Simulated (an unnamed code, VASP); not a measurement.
# Two plane-wave programs on WS2

INCAR

```
ALGO = Normal ; EDIFF = 1E-6
ENCUT = 520 ; GGA = PE
ISIF = 2 ; ISMEAR = 0
IVDW = 12 ; LASPH = T
LCHARG = F ; LREAL = F
LWAVE = F ; NBANDS = 20
NELM = 80 ; PREC = Accurate
SIGMA = 0.05
```

The input KPOINTS:

```
k-points
0
Gamma
  12 12 12
```

POSCAR

```
WS2
1.0
    1.5785988138      0.9114044501      5.1698666667
   -1.5785988138      0.9114044501      5.1698666667
    0.0000000000     -1.8228089002      5.1698666667
W S
1 2
Direct
    0.9993440419      0.9993440419      0.9993440419
    0.7527816504      0.7527816504      0.7527816504
    0.5791743077      0.5791743077      0.5791743077
```

Input for the unnamed code:

```yaml
crystal:
  lattice:
    - [1.5785988138, 0.9114044501, 5.1698666667]
    - [-1.5785988138, 0.9114044501, 5.1698666667]
    - [0.0, -1.8228089002, 5.1698666667]
  atoms:
    - { symbol: W, position: [0.9993440419, 0.9993440419, 0.9993440419] }
    - { symbol: S, position: [0.7527816504, 0.7527816504, 0.7527816504] }
    - { symbol: S, position: [0.5791743077, 0.5791743077, 0.5791743077] }
basis:
  ecutwfc: 420
kpoints:
  mp_grid: { grid: [12, 12, 12] }
hamiltonian:
  xc: pbe
  pseudopotentials: { kind: paw, paw: { folder: soft_1 } }
  dispersion: d3bj
scf:
  occupations: { method: gaussian, width: 0.05 }
output:
  forces: true
  stress: true
  eigenvalues: true
  write_density: true
  write_potential: true
  elf: true
  volumetric_format: npy
```

Alike in both runs: task single point; functional PBE; dispersion D3(BJ); k mesh 12 × 12 × 12; occupations gaussian, width 0.05 eV; no spin polarisation.

|  | VASP | unnamed code |
| --- | --- | --- |
| version | VASP 6.6.1 | unnamed code |
| potentials or method | VASP PAW PBE potentials, release 64 (W_sv, S) | scalar-relativistic, plane waves, PAW |
| plane-wave cutoff (eV) | 520 | 420 |
| valence electrons in the cell | 26 | 26 |

VASP gave:

- gap on the k mesh at the Fermi level (eV): none
- rms of the force components (eV/Å): 2.527

Task: Estimate the unnamed code's values.

Result: gap on the k mesh at the Fermi level (eV): none; rms of the force components (eV/Å): 2.525.

Atom by atom the forces differ by 0.002 eV/Å (rms over components). A gap of «none» marks a metal or a gap that the smearing closes.

Spin-orbit coupling is off throughout.

How long it took:

- unnamed code: 23 s of wall time on 1 thread of an Arm Neoverse V1, started by `dft run input.yaml --threads 1 --pin off --max-ram 2048MiB --backend cpu --events-out ev --progress --plain --runs-dir out`.

Each run was timed once on a shared host, so it is rough. A run may also have computed things that aren't shown. The unnamed code was a development build. These times show the scale of the cost.
